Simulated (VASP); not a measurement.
Crystal: SiF.

```xyz
4
Lattice="4.0121 0.0000 0.0000 -2.0060 3.4745 0.0000 0.0000 0.0000 6.5006" Properties=species:S:1:pos:R:3 pbc="T T T"
Si    2.0060    1.1582    6.1482
Si    0.0000    2.3164    0.3524
F     2.0060    1.1582    4.5047
F     0.0000    2.3164    1.9958
```

| Item | Value |
| --- | --- |
| Program | VASP 6.6.1 |
| Task | relaxation of shape and atoms at fixed volume |
| Functional | PBE |
| Potentials or basis | VASP PAW PBE potentials, release 64 (Si, F) |
| Cutoff | 600 eV |
| k mesh | 12 × 12 × 6 |
| Occupations | gaussian, width 0.02 eV |
| Spin | no spin polarisation |

At the start: pressure -1.7 GPa; volume 22.65 Å³/atom.

Problem. Where does the relaxation end?

Solution. Over 11 steps the energy falls by 2.4 meV/atom; space group P-3m1 (No. 164, to 0.1 Å) before and after.

Step by step:
```
step  energy change (eV)  largest force (eV/Å)  pressure (GPa)  volume (Å³)
   1              0.0000                0.2854           -1.69        90.62
   2              0.0059                0.5883           -0.47        90.62
   3             -0.0017                0.1317           -1.31        90.62
   4             -0.0037                0.0652           -1.17        90.62
   5             -0.0054                0.0639           -0.89        90.62
   6             -0.0070                0.0593           -0.80        90.62
   7             -0.0093                0.0540           -0.51        90.62
   8             -0.0060                0.3441            0.14        90.62
   9             -0.0094                0.0113           -0.42        90.62
  10             -0.0094                0.0103           -0.42        90.62
  11             -0.0094                0.0048           -0.39        90.62
```

Final structure:
```
CELL_PARAMETERS angstrom
3.97637 0.00000 0.00000
-1.98819 3.44364 0.00000
0.00000 0.00000 6.61778
ATOMIC_POSITIONS crystal
Si 0.66667 0.33333 0.94742
Si 0.33333 0.66667 0.05258
F 0.66667 0.33333 0.70042
F 0.33333 0.66667 0.29958
```

Run time: the PBE cell relaxation behind this (4 atoms in its input) needed 7.6 min on one MPI rank of Intel Xeon 6975P-C (Granite Rapids). The command was `mpirun -np 1 vasp_std > vasp.out`. The host was shared, so the time is rough.
